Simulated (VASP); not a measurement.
The system is Sr2MgAl3.

```
Sr Mg Al
1.0
     6.36990    0.00000    0.00000
    -3.18495    5.51650    0.00000
     0.00000    0.00000   10.14000
Sr Mg Al
4 2 6
Cartesian
  0.0000 3.6777 0.6045
  3.1850 1.8388 5.6745
  0.0000 3.6777 4.4655
  3.1850 1.8388 9.5355
  0.0000 0.0000 0.0000
  0.0000 0.0000 5.0700
  3.1850 3.6806 2.5350
  -1.5950 4.5986 7.6050
  1.5899 0.9179 2.5350
  0.0000 1.8359 7.6050
  4.7800 0.9179 2.5350
  1.5950 4.5986 7.6050
```

* Program: VASP 6.6.1
* Task: relaxation of the atoms
* Functional: PBE
* Potentials or basis: VASP PAW PBE potentials, release 64 (Sr_sv, Mg, Al)
* Cutoff: 520 eV
* k mesh: 6 × 6 × 4
* Occupations: fermi-dirac, width 0.05 eV
* Spin: no spin polarisation

At the start: pressure -4.6 GPa; volume 29.69 Å³/atom.

Task: Where does the relaxation end?

Result: Over 7 steps the energy falls by 6.0 meV/atom at a fixed cell; space group P6_3/mmc (No. 194, to 0.1 Å) before and after.

Step by step:
```
step  energy change (eV)  largest force (eV/Å)  pressure (GPa)
   1              0.0000                0.1777           -4.60
   2             -0.0111                0.1572           -4.63
   3             -0.0383                0.1105           -4.68
   4             -0.0643                0.0650           -4.73
   5             -0.0646                0.0699           -4.73
   6             -0.0691                0.0463           -4.72
   7             -0.0717                0.0120           -4.70
```

Final structure:
```xyz
12
Lattice="6.3699 0.0000 0.0000 -3.1850 5.5165 0.0000 0.0000 0.0000 10.1400" Properties=species:S:1:pos:R:3 pbc="T T T"
Sr    0.0000    3.6777    0.6834
Sr    3.1850    1.8388    5.7534
Sr    0.0000    3.6777    4.3866
Sr    3.1850    1.8388    9.4566
Mg    0.0000    0.0000    0.0000
Mg    0.0000    0.0000    5.0700
Al    3.1850    3.5812    2.5350
Al   -1.5089    4.5488    7.6050
Al    1.6761    0.9677    2.5350
Al    0.0000    1.9353    7.6050
Al    4.6938    0.9677    2.5350
Al    1.5089    4.5488    7.6050
```

The PBE relaxation behind this (12 atoms in its input) took 7.7 min on 4 MPI ranks of Intel Xeon Platinum 8259CL (Skylake/Cascade Lake). Launch command: `mpirun -np 4 vasp_std > vasp.out`. The host was shared with other jobs.
